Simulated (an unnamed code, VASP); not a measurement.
# Mg3BiSb in VASP and in the unnamed code

```
CELL_PARAMETERS angstrom
4.74502 0.00000 0.00000
-2.37251 4.10931 0.00000
0.00000 0.00000 7.49370
ATOMIC_POSITIONS crystal
Mg 0.00000 0.00000 0.00569
Mg 0.33333 0.66667 0.36521
Mg 0.66667 0.33333 0.62520
Sb 0.66667 0.33333 0.22481
Bi 0.33333 0.66667 0.77909
```

Alike in both runs: task single point; functional PBE; k mesh 6 × 6 × 4; occupations fermi-dirac, width 0.02 eV; no spin polarisation.

```csv
,VASP,unnamed code
version,VASP 6.6.1,unnamed code
potentials or method,"VASP PAW PBE potentials, release 64 (Mg, Sb, Bi_d)","plane waves, PAW"
plane-wave cutoff (eV),520,420
valence electrons in the cell,26,60
```

|  | VASP | unnamed code | unnamed code less VASP |
| --- | --- | --- | --- |
| pressure (GPa) | -2.2 | -2.1 | +0.05 |
| rms of the force components (eV/Å) | 0.038 | 0.039 | +0.0013 |

Atom by atom the forces differ by 0.005 eV/Å (rms over components). VASP's potentials hold 26 valence electrons a cell and the unnamed code's 60, so a difference there can come from the potentials and not from the codes.

Spin-orbit coupling is off throughout.

How long it took:

- unnamed code: 5.6 s of wall time on 2 threads of an Arm Neoverse V1, started by `dft run input.yaml --threads 2 --pin off --max-ram 3686MiB --backend cpu --events-out ev --progress --plain --runs-dir out`.

Each time is that of a single run on a host shared with other jobs, which can slow it. A run may also have computed things that aren't shown. The unnamed code was a development build.
